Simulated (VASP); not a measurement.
# MnO2 (Pmmn) in VASP: further runs

The runs below take MnO2 through single point, with PBEsol, PBE, r2SCAN.

Everything below comes from runs of VASP 6.6.1. Logs are shortened: lines on timing, memory, paths and dates and some standing lists are left out, and cuts for length are marked.

### Step 1. The cell of the first run

It takes space group Pmmn (No. 59, orthorhombic). The conventional cell has a = 2.904 Å, b = 3.845 Å, c = 6.164 Å, α = 90.00°, β = 90.00°, γ = 90.00°. Mn (site symmetry mm2) has 6 O at 1.83 to 2.05 Å within 2.4 Å. O (site symmetry mm2) has 2 Mn at 1.83 Å within 2.4 Å. O (site symmetry mm2) has 4 Mn at 1.98 to 2.05 Å and 5 O at 2.56 to 2.59 Å within 2.6 Å.

### Step 2. Single point, PBEsol, collinear spin, zero start

INCAR reads:

```
  PREC = Accurate
  ENCUT = 520
  EDIFF = 1E-6
  ISMEAR = -1
  SIGMA = 0.05
  LREAL = False
  LASPH = True
  NELM = 150
  ALGO = Normal
  ISIF = 2
  LWAVE = False
  LCHARG = False
  ISPIN = 2
  MAGMOM = 0 0 0 0 0 0
  LORBIT = 11
  NUPDOWN = 0.0
  LMAXMIX = 4
  GGA = PS
  NBANDS = 38
```

KPOINTS reads:

```
Automatic mesh
0
Gamma
  8 6 4
```

POSCAR reads:

```
MnO2
1.0
    2.9041580000      0.0000000000      0.0000000000
    0.0000000000      3.8448100000      0.0000000000
    0.0000000000      0.0000000000      6.1642640000
Mn O
2 4
Direct
    0.5000000000      0.5000000000      0.3433015000
    0.0000000000      0.0000000000      0.6566985000
    0.5000000000      0.0000000000      0.8375675000
    0.0000000000      0.5000000000      0.1624325000
    0.5000000000      0.0000000000      0.4217995000
    0.0000000000      0.5000000000      0.5782005000
```

Potentials or basis: VASP PAW PBE potentials, release 64 (Mn_pv, O).

On the command line:

```bash
> cat potpaw_PBE.64/Mn_pv/POTCAR potpaw_PBE.64/O/POTCAR > POTCAR
> mpirun -np 1 vasp_std > vasp.out
```

OUTCAR:

```text
PREC = Accurate
   ENCUT = 520
   EDIFF = 1E-6
   ISMEAR = -1
   LREAL = False
   LASPH = True
   NELM = 150
   ISIF = 2
   ISPIN = 2
   LORBIT = 11
   NUPDOWN = 0.0
   GGA = PS

 ion  position               nearest neighbor table
   1  0.500  0.500  0.343-   4 1.83   4 1.83   5 1.98   5 1.98   6 2.05   6 2.05   2 3.09   2 3.09
                             2 3.09   2 3.09
   2  0.000  0.000  0.657-   3 1.83   3 1.83   6 1.98   6 1.98   5 2.05   5 2.05   1 3.09   1 3.09
                             1 3.09   1 3.09
   3  0.500  0.000  0.838-   2 1.83   2 1.83
   4  0.000  0.500  0.162-   1 1.83   1 1.83
   5  0.500  0.000  0.422-   1 1.98   1 1.98   2 2.05   2 2.05
   6  0.000  0.500  0.578-   2 1.98   2 1.98   1 2.05   1 2.05

  LATTYP: Found a simple orthorhombic cell.
 ALAT       =     2.9041580000
 B/A-ratio  =     1.3238983554
 C/A-ratio  =     2.1225649569

  Lattice vectors:

 A1 = (   2.9041580000,   0.0000000000,   0.0000000000)
 A2 = (   0.0000000000,   3.8448100000,   0.0000000000)
 A3 = (   0.0000000000,   0.0000000000,   6.1642640000)

Analysis of symmetry for initial positions (statically):
=====================================================================
 Subroutine PRICEL returns:
 Original cell was already a primitive cell.

 Routine SETGRP: Setting up the symmetry group for a
 simple orthorhombic supercell.

 Subroutine GETGRP returns: Found  8 space group operations
 (whereof  4 operations were pure point group operations)
 out of a pool of  8 trial point group operations.

The static configuration has the point symmetry C_2v.
 The point group associated with its full space group is D_2h.

Analysis of symmetry for dynamics (positions and initial velocities):
=====================================================================
 Subroutine PRICEL returns:
 Original cell was already a primitive cell.

 Routine SETGRP: Setting up the symmetry group for a
 simple orthorhombic supercell.

 Subroutine GETGRP returns: Found  8 space group operations
 (whereof  4 operations were pure point group operations)
 out of a pool of  8 trial point group operations.

The dynamic configuration has the point symmetry C_2v.
 The point group associated with its full space group is D_2h.

Analysis of structural, dynamic, and magnetic symmetry:
=====================================================================
 Subroutine PRICEL returns:
 Original cell was already a primitive cell.

 Routine SETGRP: Setting up the symmetry group for a
[... 150 lines left out ...]
 NGX is ok and might be reduce to    24
   NGX = 11   NGY = 15   NGZ = 23

 number of electron      49.9999958 magnetization      -0.0000000

 number of electron      49.9999973 magnetization       0.0000000

 Free energy of the ion-electron system (eV)
  ---------------------------------------------------
  ext. energy  EPLUGINS =         0.00000000
  ---------------------------------------------------
  free energy    TOTEN  =       -47.79020049 eV

  energy without entropy =      -47.70645457  energy(sigma->0) =      -47.74832753

 E-fermi :   3.1479     XC(G=0): -10.8253

 val. band max:        3.1282900221   @ k =   0.3750   0.0000   0.0000
 cond. band min:       3.1485876439   @ k =   0.1250   0.1667   0.0000
 fundamental gap:      0.0202976218
 Fermi energy:         3.1478858421

 spin component 1

 k-point     1 :       0.0000    0.0000    0.0000
  band No.  band energies     occupation
      1     -45.5724      1.00000
      2     -45.5584      1.00000
      3     -45.5209      1.00000
      4     -45.4861      1.00000
      5     -45.4808      1.00000
      6     -45.4501      1.00000
[... 949 lines left out ...]
     36      15.8262      0.00000
     37      16.6441      0.00000

 [... further k-points ...]

 spin component 2

 k-point     1 :       0.0000    0.0000    0.0000
  band No.  band energies     occupation
      1     -45.5724      1.00000
      2     -45.5584      1.00000
      3     -45.5209      1.00000
      4     -45.4861      1.00000
      5     -45.4808      1.00000
      6     -45.4500      1.00000
[... 949 lines left out ...]
     36      15.8262      0.00000
     37      16.6441      0.00000

 [... further k-points ...]

 [bands above 37 left out]

------------------------ aborting loop because EDIFF is reached ----------------------------------------

  FORCE on cell =-STRESS in cart. coord.  units (eV):
  Direction    XX          YY          ZZ          XY          YZ          ZX
  --------------------------------------------------------------------------------------
  -------------------------------------------------------------------------------------
  Total      -11.7505205     -7.2848194     -9.3165974      0.0000000      0.0000000      0.0000000
  in kB     -273.5214145   -169.5715615   -216.8660441      0.0000000      0.0000000      0.0000000
  external PRESSURE =    -219.9863400 kB  Pullay stress =       0.0000000 kB

 VOLUME and BASIS-vectors are now :
 -----------------------------------------------------------------------------
  energy-cutoff  :      520.00
  volume of cell :       68.83
      direct lattice vectors                 reciprocal lattice vectors
     2.904158000  0.000000000  0.000000000     0.344333883  0.000000000  0.000000000
     0.000000000  3.844810000  0.000000000     0.000000000  0.260090876  0.000000000
     0.000000000  0.000000000  6.164264000     0.000000000  0.000000000  0.162225369

 POSITION                                       TOTAL-FORCE (eV/Angst)
 -----------------------------------------------------------------------------------
      1.45208      1.92240      2.11620         0.000000      0.000000     -2.227349
      0.00000      0.00000      4.04806         0.000000      0.000000      2.227349
      1.45208      0.00000      5.16299         0.000000      0.000000     -3.154352
      0.00000      1.92240      1.00128         0.000000      0.000000      3.154352
      1.45208      0.00000      2.60008         0.000000      0.000000      0.460634
      0.00000      1.92240      3.56418         0.000000      0.000000     -0.460634
 -----------------------------------------------------------------------------------
    total drift:                                0.000000      0.000000      0.000000

  FREE ENERGIE OF THE ION-ELECTRON SYSTEM (eV)
  ---------------------------------------------------
  free  energy   TOTEN  =       -47.7902004887 eV

  energy  without entropy=      -47.7064545679  energy(sigma->0) =      -47.74832753

 total charge

# of ion       s       p       d       tot
------------------------------------------
    1        0.323   6.382   5.010  11.714
    2        0.323   6.382   5.010  11.714
    3        1.589   3.275   0.000   4.863
    4        1.589   3.275   0.000   4.863
    5        1.561   3.391   0.000   4.952
    6        1.561   3.391   0.000   4.952
--------------------------------------------------
tot          6.945  26.095  10.020  43.060

 magnetization (x)

# of ion       s       p       d       tot
------------------------------------------
    1       -0.000   0.000   0.000  -0.000
    2       -0.000   0.000   0.000  -0.000
    3       -0.000  -0.000   0.000  -0.000
    4       -0.000  -0.000   0.000  -0.000
    5        0.000   0.000   0.000   0.000
    6        0.000   0.000   0.000   0.000
--------------------------------------------------
tot         -0.000   0.000   0.000   0.000
```

OSZICAR:

```text
N       E                     dE             d eps       ncg     rms          rms(c)
DAV:   1     0.611843387493E+03    0.61184E+03   -0.27603E+04  9192   0.153E+03
DAV:   2    -0.280380104852E+01   -0.61465E+03   -0.56455E+03  9494   0.454E+02
DAV:   3    -0.619007633068E+02   -0.59097E+02   -0.57520E+02 10140   0.151E+02
DAV:   4    -0.630536288449E+02   -0.11529E+01   -0.11482E+01 10314   0.227E+01
DAV:   5    -0.630649310055E+02   -0.11302E-01   -0.11301E-01  9816   0.239E+00    0.396E+01
DAV:   6    -0.800104927195E+02   -0.16946E+02   -0.88541E+01 11166   0.102E+02    0.708E+01
DAV:   7    -0.492395700399E+02    0.30771E+02   -0.71396E+01 10802   0.966E+01    0.134E+01
DAV:   8    -0.479502588476E+02    0.12893E+01   -0.65840E+00 10202   0.188E+01    0.418E+00
DAV:   9    -0.477936924918E+02    0.15657E+00   -0.54599E-01 10530   0.723E+00    0.179E+00
DAV:  10    -0.477963044051E+02   -0.26119E-02   -0.10900E-01  9936   0.309E+00    0.118E+00
DAV:  11    -0.477924271755E+02    0.38772E-02   -0.29780E-02 10134   0.202E+00    0.525E-01
DAV:  12    -0.477903747456E+02    0.20524E-02   -0.54947E-03 10062   0.102E+00    0.225E-01
DAV:  13    -0.477903013049E+02    0.73441E-04   -0.58669E-04 10236   0.344E-01    0.127E-01
DAV:  14    -0.477902022442E+02    0.99061E-04   -0.25528E-04 10080   0.160E-01    0.326E-02
DAV:  15    -0.477901986479E+02    0.35963E-05   -0.35365E-05 11714   0.509E-02    0.183E-02
DAV:  16    -0.477902000904E+02   -0.14425E-05   -0.87456E-06  9220   0.261E-02    0.511E-03
DAV:  17    -0.477902004887E+02   -0.39824E-06   -0.12352E-06  6972   0.691E-03
   1 F= -.47790200E+02 E0= -.47748328E+02  d E =-.837459E-01  mag=     0.0000
```

stdout:

```text
POSCAR found type information on POSCAR MnO
 POSCAR found :  2 types and       6 ions
 scaLAPACK will be used
 -----------------------------------------------------------------------------
|                                                                             |
|                                                                             |
|     You enforced a specific xc type in the INCAR file but a different       |
|     I HOPE YOU KNOW WHAT YOU ARE DOING!                                     |
|                                                                             |
 -----------------------------------------------------------------------------

 LDA part: xc-table for (Slater+PW92), standard interpolation
 POSCAR, INCAR and KPOINTS ok, starting setup
 FFT: planning ... GRIDC
 FFT: planning ... GRID_SOFT
 FFT: planning ... GRID
 WAVECAR not read
 entering main loop
```

It took 4.7 min on 1 thread of Intel Xeon Platinum 8259CL at 2.50GHz (Skylake/Cascade Lake), shared host; peak memory 0.35 GiB.

Results:

| Quantity | Value |
| --- | --- |
| Free energy | -47.7902 eV |
| Pressure | -22.0 GPa |
| Largest force | 3.154 eV/Å |
| Net moment | 0.00 μB per cell |
| Valence electrons inside the program's atomic spheres | Mn 11.71; O 4.86, 4.95 (each value once) |

Forces on the atoms (eV/Å):
```
Mn   0.000  0.000 -2.227
Mn   0.000  0.000  2.227
O    0.000  0.000 -3.154
O    0.000  0.000  3.154
O    0.000  0.000  0.461
O    0.000  0.000 -0.461
```

Caveat: the stress differs along the axes, from -27 to -17 GPa; the PAW data sets were made with another functional, which shifts forces and pressure a little; the total moment is fixed, so each spin has its own Fermi level.

### Step 3. Single point, PBE

INCAR reads:

```
ALGO     = Normal         # electronic algorithm
EDIFF    = 1E-6           # SCF threshold, eV
ENCUT    = 520            # plane-wave cutoff, eV
GGA      = PE             # functional
ISIF     = 2              # what is computed and relaxed
ISMEAR   = -1             # smearing method
LASPH    = True           # aspherical terms in the spheres
LCHARG   = True           # write CHGCAR
LELF     = True           # ELF
LREAL    = False          # projectors in reciprocal space
LVHAR    = True         
LWAVE    = False          # write WAVECAR
NBANDS   = 34             # bands
NELM     = 80             # most SCF steps
PREC     = Accurate       # precision mode
SIGMA    = 0.05           # smearing width, eV
```

KPOINTS reads:

```
k-points
0
Gamma
  9 7 5
```

POSCAR is that of step 2.

Potentials or basis: VASP PAW PBE potentials, release 64 (Mn_pv, O).

On the command line:

```bash
> cat potpaw_PBE.64/Mn_pv/POTCAR potpaw_PBE.64/O/POTCAR > POTCAR
> mpirun -np 1 vasp_std > vasp.out
```

Run time: 80 s. Hardware: 1 thread of Intel Xeon Platinum 8488C (Sapphire Rapids), shared host; peak memory 0.24 GiB.

Results (log left out):

* Free energy: -45.3235 eV
* Pressure: -15.4 GPa
* Largest force: 2.737 eV/Å
* Band gap on the k mesh: zero (bands 25 and 26 overlap by 0.35 eV)

Forces in eV/Å, atoms in the order of the input:
```
Mn   0.000  0.000 -2.296
Mn   0.000  0.000  2.296
O    0.000  0.000 -2.737
O    0.000  0.000  2.737
O    0.000  0.000  0.290
O    0.000  0.000 -0.290
```

Stress tensor (GPa, compression positive):
```
-19.54   0.00   0.00
  0.00 -10.89   0.00
  0.00   0.00 -15.73
```

Levels at points of the mesh, in eV from the Fermi level:
```
           k point  band 22  band 23  band 24  band 25  band 26  band 27  band 28  band 29
(0.00, 0.00, 0.00)    -1.87    -0.92    -0.51    -0.09     0.08     0.73     1.15     1.28
```

Caveat: the stress differs along the axes, from -20 to -11 GPa; the run has no spin polarisation; semilocal functionals often make such compounds metallic where correlation or magnetic order opens a gap, which also shifts bond lengths; forces of over 1 eV/Å act on the atoms, so gaps and moduli don't describe the material at rest.

### Step 4. Single point, r2SCAN

POSCAR is that of step 3.

INCAR.step1 reads:

```
SYSTEM = MnO2
PREC = Accurate
ENCUT = 520
ISMEAR = -1
SIGMA = 0.05
LREAL = .False.
LASPH = .True.
NELM = 100
NBANDS = 34
GGA = PE
ALGO = Normal
EDIFF = 1E-4
LWAVE = .True.
LCHARG = .False.
```

INCAR.step2 reads:

```
SYSTEM = MnO2
PREC = Accurate
ENCUT = 520
EDIFF = 1E-7
ISMEAR = -1
SIGMA = 0.05
LREAL = .False.
LASPH = .True.
NELM = 100
ALGO = Normal
ISIF = 2
LWAVE = .False.
LCHARG = .False.
METAGGA = R2SCAN
LMIXTAU = .True.
NBANDS = 34
ISTART = 1
```

KPOINTS reads:

```
regular mesh
0
Gamma
  7 5 4
  0 0 0
```

On the command line:

```bash
> cat potpaw_PBE.64/Mn_pv/POTCAR potpaw_PBE.64/O/POTCAR > POTCAR
> cp INCAR.step1 INCAR
> mpirun -np 1 vasp_std > vasp.out
> cp INCAR.step2 INCAR
> mpirun -np 1 vasp_std > vasp.out
```

Wall time 8.9 min (1 thread of Oxide Virtual Turin-like, shared host); peak memory 0.19 GiB.

Results (log left out):

- Free energy: -60.7677 eV
- Pressure: -21.6 GPa
- Largest force: 3.260 eV/Å
- Band gap on the k mesh: zero (bands 25 and 26 overlap by 0.35 eV)

Forces on the atoms (eV/Å):
```
Mn   0.000  0.000 -2.486
Mn   0.000  0.000  2.486
O    0.000  0.000 -3.260
O    0.000  0.000  3.260
O    0.000  0.000  0.496
O    0.000  0.000 -0.496
```

Stress tensor (GPa, compression positive):
```
-26.33   0.00   0.00
  0.00 -16.24   0.00
  0.00   0.00 -22.30
```

Levels at points of the mesh, in eV from the Fermi level:
```csv
k point,band 21,band 22,band 23,band 24,band 25,band 26,band 27,band 28,band 29,band 30
"(0.00, 0.00, 0.00)",-2.62,-1.95,-0.98,-0.58,-0.03,0.11,0.71,1.14,1.54,1.93
"(0.00, 0.00, 0.50)",-2.87,-1.98,-0.98,-0.59,0.00,0.09,0.64,1.20,1.49,2.01
```

Caveat: the stress differs along the axes, from -26 to -16 GPa; the PAW data sets were made with another functional, which shifts forces and pressure a little; the run has no spin polarisation; semilocal functionals often make such compounds metallic where correlation or magnetic order opens a gap, which also shifts bond lengths.

[end of part 1 of 2]
